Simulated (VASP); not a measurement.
# N2 in VASP: single point with PBE+D3(BJ)

Aim: the single point of N2 with PBE+D3(BJ).

Program: VASP 6.6.1. These are calculated values, not measurements. Logs are shortened: lines on timing, memory, paths and dates and some standing lists are left out, and cuts for length are marked.

### 1 The cell of the first run

The cell holds a molecule in a box, 2 atoms: a = 11.441 Å, b = 11.941 Å, c = 12.441 Å, α = 90.00°, β = 90.00°, γ = 90.00°.

### 2 Single point, PBE+D3(BJ)

File INCAR:

```
SYSTEM = N
PREC = Accurate
ENCUT = 520
EDIFF = 1E-6
ISMEAR = 0
SIGMA = 0.005
LREAL = .FALSE.
LASPH = .TRUE.
NELM = 120
ALGO = Normal
ISIF = 2
LWAVE = .FALSE.
LCHARG = .TRUE.
GGA = PE
IVDW = 12
LELF = .TRUE.
LVHAR = .TRUE.
NBANDS = 12
GGA_COMPAT = .FALSE.
NELMDL = -8
```

File KPOINTS:

```
Automatic mesh
0
G
  1 1 1
  0 0 0
```

File POSCAR:

```
N
1.0
   11.4414717937      0.0000000000      0.0000000000
    0.0000000000     11.9414717937      0.0000000000
    0.0000000000      0.0000000000     12.4414717937
N
2
Direct
    0.5275288713      0.5176109300      0.4620716724
    0.4829722587      0.4964603200      0.5379318476
```

Potentials or basis: VASP PAW PBE potentials, release 64 (N).

Command:

```sh
> cat potpaw_PBE.64/N/POTCAR > POTCAR
> mpirun -np 1 vasp_gam > vasp.out
```

OUTCAR:

```text
SYSTEM = N
   PREC = Accurate
   ENCUT = 520
   EDIFF = 1E-6
   ISMEAR = 0
   LREAL = .FALSE.
   LASPH = .TRUE.
   NELM = 120
   ISIF = 2
   GGA = PE
   IVDW = 12
   NELMDL = -8
 IVDW          = 12

 ion  position               nearest neighbor table
   1  0.528  0.518  0.462-   2 1.10
   2  0.483  0.496  0.538-   1 1.10

  LATTYP: Found a simple orthorhombic cell.
 ALAT       =    11.4414717937
 B/A-ratio  =     1.0437006715
 C/A-ratio  =     1.0874013429

  Lattice vectors:

 A1 = (  11.4414717937,   0.0000000000,   0.0000000000)
 A2 = (   0.0000000000,  11.9414717937,   0.0000000000)
 A3 = (   0.0000000000,   0.0000000000,  12.4414717937)

Analysis of symmetry for initial positions (statically):
=====================================================================
 Subroutine PRICEL returns:
 Original cell was already a primitive cell.

 Routine SETGRP: Setting up the symmetry group for a
 simple orthorhombic supercell.

 Subroutine GETGRP returns: Found  2 space group operations
 (whereof  1 operations were pure point group operations)
 out of a pool of  8 trial point group operations.

The static configuration has the point symmetry C_1 .
 The point group associated with its full space group is S_2 .

Analysis of symmetry for dynamics (positions and initial velocities):
=====================================================================
 Subroutine PRICEL returns:
 Original cell was already a primitive cell.

 Routine SETGRP: Setting up the symmetry group for a
 simple orthorhombic supercell.

 Subroutine GETGRP returns: Found  2 space group operations
 (whereof  1 operations were pure point group operations)
 out of a pool of  8 trial point group operations.

The dynamic configuration has the point symmetry C_1 .
 The point group associated with its full space group is S_2 .

 Subroutine INISYM returns: Found  2 space group operations
 (whereof  1 operations are pure point group operations),
 and found     1 'primitive' translations

----------------------------------------------------------------------------------------

                                     Primitive cell

  volume of cell :    1699.8536

  direct lattice vectors                    reciprocal lattice vectors
    11.441471794  0.000000000  0.000000000     0.087401343  0.000000000  0.000000000
     0.000000000 11.941471794  0.000000000     0.000000000  0.083741771  0.000000000
     0.000000000  0.000000000 12.441471794     0.000000000  0.000000000  0.080376343

  length of vectors
    11.441471794 11.941471794 12.441471794     0.087401343  0.083741771  0.080376343

  position of ions in fractional coordinates (direct lattice)
     0.527528871  0.517610930  0.462071672
     0.482972259  0.496460320  0.537931848

  ion indices of the primitive-cell ions
   primitive index   ion index
                 1           1
                 2           2

----------------------------------------------------------------------------------------

 KPOINTS: Automatic mesh

Automatic generation of k-mesh.
 Grid dimensions read from file:
 generate k-points for:    1    1    1

 Generating k-lattice:

  Cartesian coordinates                     Fractional coordinates (reciprocal lattice)
     0.087401343  0.000000000  0.000000000     1.000000000  0.000000000  0.000000000
     0.000000000  0.083741771  0.000000000     0.000000000  1.000000000  0.000000000
     0.000000000  0.000000000  0.080376343     0.000000000  0.000000000  1.000000000

  Length of vectors
     0.087401343  0.083741771  0.080376343

  Shift w.r.t. Gamma in fractional coordinates (k-lattice)
     0.000000000  0.000000000  0.000000000

 Subroutine IBZKPT returns following result:
 ===========================================

 Found      1 irreducible k-points:

 Following reciprocal coordinates:
            Coordinates               Weight
  0.000000  0.000000  0.000000      1.000000
   k-points           NKPTS =      1   k-points in BZ     NKDIM =      1   number of bands    NBANDS=     12
   number of dos      NEDOS =    301   number of ions     NIONS =      2
   total plane-waves  NPLWV = 777600
   dimension x,y,z NGX =    90 NGY =   90 NGZ =   96
   dimension x,y,z NGXF=   180 NGYF=  180 NGZF=  192
   ions per type =               2
   NGX,Y,Z   is equivalent  to a cutoff of  13.08, 12.53, 12.83 a.u.
   NGXF,Y,Z  is equivalent  to a cutoff of  26.15, 25.06, 25.66 a.u.
 SYSTEM =  N
   PREC   = accura    normal or accurate (medium, high low for compatibility)
   ISTART =      0    job   : 0-new  1-cont  2-samecut
   ICHARG =      2    charge: 1-file 2-atom 10-const
   ISPIN  =      1    spin polarized calculation?
   LNONCOLLINEAR =      F non collinear calculations
   LSORBIT =      F    spin-orbit coupling
   LASPH  =      T    aspherical Exc in radial PAW
   ENCUT  =  520.0 eV  38.22 Ry    6.18 a.u.  21.27 22.20 23.13*2*pi/ulx,y,z
   NELM   =    120;   NELMIN=  2; NELMDL= -8     # of ELM steps
   EDIFF  = 0.1E-05   stopping-criterion for ELM
   LREAL  =      F    real-space projection
   EDIFFG = 0.1E-04   stopping-criterion for IOM
   NSW    =      0    number of steps for IOM
   IBRION =     -1    ionic relax: 0-MD 1-quasi-New 2-CG
   NFREE  =      0    steps in history (QN), initial steepest desc. (CG)
   ISIF   =      2    stress and relaxation
   ISYM   =      2    0-nonsym 1-usesym 2-fastsym
   POTIM  = 0.5000    time-step for ionic-motion
   TEBEG  =    0.0;   TEEND  =   0.0 temperature during run
   PSTRESS=    0.0 pullay stress
   NELECT =      10.0000    total number of electrons
   NUPDOWN=      -1.0000    fix difference up-down
   EMIN   =  10.00;   EMAX   =-10.00  energy-range for DOS
   EFERMI =   0.00;   METHOD = LEGACY
   ISMEAR =     0;   SIGMA  =   0.01  broadening in eV -4-tet -1-fermi 0-gaus
   EFERMI_NEDOS =   21; number of points for ismear=-14 and -15
   IALGO  =     38    algorithm
   IMIX   =      4    mixing-type and parameters
     AMIX     =   0.40;   BMIX     =  1.00
     AMIX_MAG =   1.60;   BMIX_MAG =  1.00
  volume/ion in A,a.u.               =     849.93      5735.59
  Fermi-wavevector in a.u.,A,eV,Ry     =   0.295532  0.558474  1.188320  0.087339
  Thomas-Fermi vector in A             =   1.159194
   LORBIT       =      0    0 simple, 1 ext, 2 COOP (PROOUT), +10 PAW based schemes
   GGA     = PE    functional components
   LHFCALC =     F    Hartree Fock is set to
   AEXX    =    0.0000 exact exchange contribution
   IVDW    =    12    specifies the selected vdW correction
   LEPSILON=     F    determine dielectric tensor
   LRPA    =     F    only Hartree local field effects (RPA)
 non-spin polarized calculation
 Gauss-broadening in eV      SIGMA  =   0.01
  energy-cutoff  :      520.00
  volume of cell :     1699.85
 maximum number of plane-waves:     22903
 NGX is ok and might be reduce to    90

 number of electron      10.0000002 magnetization

 Free energy of the ion-electron system (eV)
  ---------------------------------------------------
  ext. energy  EPLUGINS =         0.00000000
  ---------------------------------------------------
  free energy    TOTEN  =       -16.64232797 eV

  energy without entropy =      -16.64232797  energy(sigma->0) =      -16.64232797

 E-fermi : -10.0356     XC(G=0):  -0.3742

 val. band max:      -10.1328853340   @ k =   0.0000   0.0000   0.0000
 cond. band min:      -1.9325370500   @ k =   0.0000   0.0000   0.0000
 fundamental gap:      8.2003482840
 Fermi energy:       -10.0356193910

 k-point     1 :       0.0000    0.0000    0.0000
  band No.  band energies     occupation
      1     -28.2889      2.00000
      2     -13.3983      2.00000
      3     -11.5555      2.00000
      4     -11.5555      2.00000
      5     -10.1329      2.00000
      6      -1.9325      0.00000
      7      -1.9324      0.00000
      8      -0.1640      0.00000
      9       0.7610      0.00000
     10       0.7808      0.00000
     11       0.8087      0.00000
     12       0.8891      0.00000

------------------------ aborting loop because EDIFF is reached ----------------------------------------

 Edisp (eV)   -0.01187

 E8    (eV) :    -0.0035

  FORCE on cell =-STRESS in cart. coord.  units (eV):
  Direction    XX          YY          ZZ          XY          YZ          ZX
  --------------------------------------------------------------------------------------
  -------------------------------------------------------------------------------------
  Total       0.35102     0.04305     1.34316     0.20259    -0.37452    -0.75646
  in kB       0.33085     0.04058     1.26598     0.19095    -0.35300    -0.71299
  external pressure =        0.55 kB  Pullay stress =        0.00 kB

 VOLUME and BASIS-vectors are now :
 -----------------------------------------------------------------------------
  energy-cutoff  :      520.00
  volume of cell :     1699.85
      direct lattice vectors                 reciprocal lattice vectors
    11.441471794  0.000000000  0.000000000     0.087401343  0.000000000  0.000000000
     0.000000000 11.941471794  0.000000000     0.000000000  0.083741771  0.000000000
     0.000000000  0.000000000 12.441471794     0.000000000  0.000000000  0.080376343

 POSITION                                       TOTAL-FORCE (eV/Angst)
 -----------------------------------------------------------------------------------
      6.03571      6.18104      5.74885         0.813646      0.403089     -1.506351
      5.52591      5.92847      6.69266        -0.813646     -0.403089      1.506351
 -----------------------------------------------------------------------------------
    total drift:                               -0.000014     -0.000016      0.000001

  FREE ENERGIE OF THE ION-ELECTRON SYSTEM (eV)
  ---------------------------------------------------
  free  energy   TOTEN  =       -16.6541959987 eV

  energy  without entropy=      -16.6541959987  energy(sigma->0) =      -16.65419600
```

It took 2.2 min on 1 thread of Intel Xeon 8481C, shared host; peak memory 1.2 GiB.

What came out:

```
Free energy                     : -16.6542 eV
Largest force                   : 1.759 eV/Å
Gap between the frontier levels : 8.20 eV
Dispersion energy per atom      : -0.006 eV
```

Forces in eV/Å, atoms in the order of the input:
```
N    0.814  0.403 -1.506
N   -0.814 -0.403  1.506
```

Levels at points of the mesh, in eV from the valence-band top:
```csv
k point,band 2,band 3,band 4,band 5,band 6,band 7,band 8,band 9
"(0.00, 0.00, 0.00)",-3.27,-1.42,-1.42,0.00,8.20,8.20,9.97,10.89
```

Caveat: the standard files for N, O and F lose accuracy on very short bonds.
